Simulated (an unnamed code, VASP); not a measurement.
## Ti3W2: VASP beside the unnamed code

Contents of INCAR:

```
SYSTEM = Ti3W2
  PREC = Accurate
  ENCUT = 520
  EDIFF = 1E-6
  ISMEAR = 0
  SIGMA = 0.1
  LREAL = .FALSE.
  LASPH = .TRUE.
  NELM = 60
  ALGO = Fast
  ISIF = 2
  LWAVE = .FALSE.
  LCHARG = .FALSE.
  GGA = PE
  NBANDS = 40
```

The input KPOINTS:

```
Automatic mesh
0
G
  6 6 6
  0 0 0
```

POSCAR

```
Ti3W2
1.0
    0.0000000000      2.2886030000     11.2926581000
    1.5939090000      0.0000000000     11.2926581000
    1.5939090000      2.2886030000      0.0000000000
Ti W
3 2
Direct
    0.5000000000      0.5000000000      0.5000000000
    0.6952020000      0.6952020000      0.3047980000
    0.3047980000      0.3047980000      0.6952020000
    0.9013370000      0.9013370000      0.0986630000
    0.0986630000      0.0986630000      0.9013370000
```

Input for the unnamed code:

```yaml
crystal:
  lattice:
    - [0.0, 2.288603, 11.2926581]
    - [1.593909, 0.0, 11.2926581]
    - [1.593909, 2.288603, 0.0]
  atoms:
    - { symbol: Ti, position: [0.5, 0.5, 0.5] }
    - { symbol: Ti, position: [0.695202, 0.695202, 0.304798] }
    - { symbol: Ti, position: [0.304798, 0.304798, 0.695202] }
    - { symbol: W, position: [0.901337, 0.901337, 0.098663] }
    - { symbol: W, position: [0.098663, 0.098663, 0.901337] }
basis:
  ecutwfc: 420
kpoints:
  mp_grid: { grid: [6, 6, 6] }
hamiltonian:
  xc: pbe
scf:
  occupations: { method: gaussian, width: 0.1 }
  lower_state_search: "off"
output:
  forces: true
  stress: true
  eigenvalues: true
```

Alike in both runs: task single point; functional PBE; k mesh 6 × 6 × 6; occupations gaussian, width 0.1 eV; no spin polarisation.

```csv
,VASP,unnamed code
version,VASP 6.6.1,unnamed code
potentials or method,"VASP PAW PBE potentials, release 64 (Ti_sv, W_sv)","scalar-relativistic, plane waves, PAW"
plane-wave cutoff (eV),520,420
valence electrons in the cell,64,64
```

The unnamed code gave:

* gap on the k mesh at the Fermi level (eV): none
* pressure (GPa): 0.4
* traceless stress, the component that is largest in VASP (GPa): -1.04
* rms of the force components (eV/Å): 0.017

Q: What did VASP give for the same quantities?

A: gap on the k mesh at the Fermi level (eV): none; pressure (GPa): 0.4; traceless stress, the component that is largest in VASP (GPa): -1.02; rms of the force components (eV/Å): 0.015.

Atom by atom the forces differ by 0.006 eV/Å (rms over components). A gap of «none» marks a metal or a gap that the smearing closes. The functional is the same, so the differences come from potentials, cutoffs and numerics.

The k mesh is coarse, so the values compare programs but aren't converged. Neither program's run includes spin-orbit coupling.

Cost of the runs:

|  | VASP | unnamed code |
| --- | --- | --- |
| wall time | not given | 5.7 s |
| run on | 1 core | 1 thread |
| processor | Intel Xeon 6975P-C (Granite Rapids) | Intel Xeon Platinum 8488C (Sapphire Rapids) |
| launch command | `mpirun -np 1 vasp_std > vasp.out` | `dft run input.yaml --threads 1 --pin off --max-ram 3072MiB --backend cpu --events-out ev --progress --plain --runs-dir out` |

Each time is that of a single run on a host shared with other jobs, which can slow it. A run may also have computed things that aren't shown. The unnamed code was a development build.
